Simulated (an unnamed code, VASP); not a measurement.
# La in VASP and in the unnamed code

INCAR

```
ALGO = Normal
EDIFF = 1E-6
EDIFFG = -0.002
ENCUT = 600
IBRION = 2
ISIF = 3
ISMEAR = -1
LASPH = True
LCHARG = False
LREAL = False
LWAVE = False
NELM = 100
NSW = 100
PREC = Accurate
SIGMA = 0.1
```

KPOINTS

```
k-points
0
Gamma
  14 14 8
```

Contents of POSCAR:

```
La
1.0
    3.7500000000      0.0000000000      0.0000000000
   -1.8750000000      3.2475952642      0.0000000000
    0.0000000000      0.0000000000      6.0700000000
La
2
Direct
    0.3333333333      0.6666666667      0.2500000000
    0.6666666667      0.3333333333      0.7500000000
```

Input for the unnamed code:

```yaml
crystal:
  lattice:
    - [3.75, 0.0, 0.0]
    - [-1.875, 3.24759526419, 0.0]
    - [0.0, 0.0, 6.07]
  atoms:
    - { symbol: La, position: [0.333333333333, 0.666666666667, 0.25] }
    - { symbol: La, position: [0.666666666667, 0.333333333333, 0.75] }
kpoints:
  mp_grid: { grid: [14, 14, 8] }
scf:
  occupations: { method: fermi_dirac, width: 0.1 }
hamiltonian:
  xc: lda
  pseudopotentials: { kind: paw }
relax:
  f_tol: 0.002
  max_steps: 80
  cell: {}
output:
  forces: true
  stress: true
  write_density: true
  write_potential: true
  elf: true
  volumetric_format: npy
```

Alike in both runs: task relaxation of cell and atoms; functional LDA; k mesh 14 × 14 × 8; occupations fermi-dirac, width 0.1 eV; no spin polarisation.

|  | VASP | unnamed code |
| --- | --- | --- |
| version | VASP 6.6.1 | unnamed code |
| potentials or method | VASP PAW LDA potentials, release 64 (La) | PAW with the unnamed code's default frozen-core files, scalar-relativistic |
| plane-wave cutoff (eV) | 600 | 420 |
| valence electrons in the cell | 22 | 22 |

VASP gave:

* relaxed volume (Å³/atom): 32.66
* relaxed length of the cell vector where the two differ most in proportion (Å): 3.572

**Question.** Which values does the unnamed code return?

**Answer.** Relaxed volume (Å³/atom): 32.76; relaxed length of the cell vector where the two differ most in proportion (Å): 3.576.

LDA's correlation is that of Perdew and Zunger in VASP and of Perdew and Wang (1992) in the unnamed code.

Spin-orbit coupling is off throughout.

How long it took:

|  | VASP | unnamed code |
| --- | --- | --- |
| wall time | not given | 44 s |
| run on | 1 core | 1 thread |
| processor | Intel Xeon Platinum 8488C (Sapphire Rapids) | Arm Neoverse V2 |
| launch command | `mpirun -np 1 vasp_std > vasp.out` | `dft run input.yaml --threads 1 --pin off --max-ram 2560MiB --backend cpu --events-out ev --progress --plain --runs-dir out` |

Each run was timed once on a host shared with other jobs, which can slow it. The unnamed code's time covers its whole relaxation, of 6 steps. The unnamed code was a development build. These times show the scale of the cost.
